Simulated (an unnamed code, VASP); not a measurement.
# One calculation of AlNi, two programs

The input INCAR:

```
  ALGO = Fast
  EDIFF = 1E-6
  ENCUT = 520
  GGA = PE
  ISIF = 2
  ISMEAR = 0
  LASPH = T
  LCHARG = F
  LREAL = F
  LWAVE = F
  NBANDS = 28
  NELM = 100
  PREC = Accurate
  SIGMA = 0.15
```

The input KPOINTS:

```
k-points
0
Gamma
  20 20 7
```

File POSCAR:

```
AlNi
1.0
    0.0000000000     -2.8930835280      0.0000000000
    0.0000000000      0.0000000000     -2.8930835280
    9.4292505841      0.0000000000      0.0000000000
Al Ni
3 3
Direct
    0.0000000000      1.0000000000      0.8437399109
    0.0000000000      1.0000000000      0.2300997277
    0.0000000000      1.0000000000      0.5369198193
    0.5000000000      0.5000000000      0.0766896819
    0.5000000000      0.5000000000      0.3835097735
    0.5000000000      0.5000000000      0.6903298651
```

Input for the unnamed code:

```yaml
crystal:
  lattice:
    - [0.0, -2.893083528, 0.0]
    - [0.0, 0.0, -2.893083528]
    - [9.4292505841, 0.0, 0.0]
  atoms:
    - { symbol: Al, position: [0.0, 1.0, 0.8437399109] }
    - { symbol: Al, position: [0.0, 1.0, 0.2300997277] }
    - { symbol: Al, position: [0.0, 1.0, 0.5369198193] }
    - { symbol: Ni, position: [0.5, 0.5, 0.0766896819] }
    - { symbol: Ni, position: [0.5, 0.5, 0.3835097735] }
    - { symbol: Ni, position: [0.5, 0.5, 0.6903298651] }
basis:
  ecutwfc: 420
kpoints:
  mp_grid: { grid: [20, 20, 7] }
hamiltonian:
  xc: pbe
scf:
  occupations: { method: gaussian, width: 0.15 }
output:
  forces: true
  stress: true
  eigenvalues: true
```

Alike in both runs: task single point; functional PBE; k mesh 20 × 20 × 7; occupations gaussian, width 0.15 eV; no spin polarisation.

|  | VASP | unnamed code |
| --- | --- | --- |
| version | VASP 6.6.1 | unnamed code |
| potentials or method | VASP PAW PBE potentials, release 64 (Al, Ni) | scalar-relativistic, plane waves, PAW |
| plane-wave cutoff (eV) | 520 | 420 |
| valence electrons in the cell | 39 | 63 |

The unnamed code gave:

* gap on the k mesh at the Fermi level (eV): none
* pressure (GPa): -6.4
* traceless stress, the component that is largest in VASP (GPa): -1.81
* rms of the force components (eV/Å): 0.380

Problem. What did VASP give for the same quantities?

Solution. gap on the k mesh at the Fermi level (eV): none; pressure (GPa): -6.3; traceless stress, the component that is largest in VASP (GPa): -1.85; rms of the force components (eV/Å): 0.379.

Atom by atom the forces differ by 0.003 eV/Å (rms over components). A gap of «none» marks a metal or a gap that the smearing closes. The functional is the same, so the differences come from potentials, cutoffs and numerics. VASP's potentials hold 39 valence electrons a cell and the unnamed code's 63, so a difference there can come from the potentials and not from the codes.

Run times:

|  | unnamed code | VASP |
| --- | --- | --- |
| wall time | 25 s | not given |
| run on | 2 threads | 1 core |
| processor | Arm Neoverse V2 | Intel Xeon 6975P-C (Granite Rapids) |
| launch command | `dft run input.yaml --threads 2 --pin off --max-ram 5120MiB --backend cpu --events-out ev --progress --plain --runs-dir out` | `mpirun -np 1 vasp_std > vasp.out` |

Each time is that of a single run on a host shared with other jobs, which can slow it. A time includes anything else that the run computed. The unnamed code was a development build.
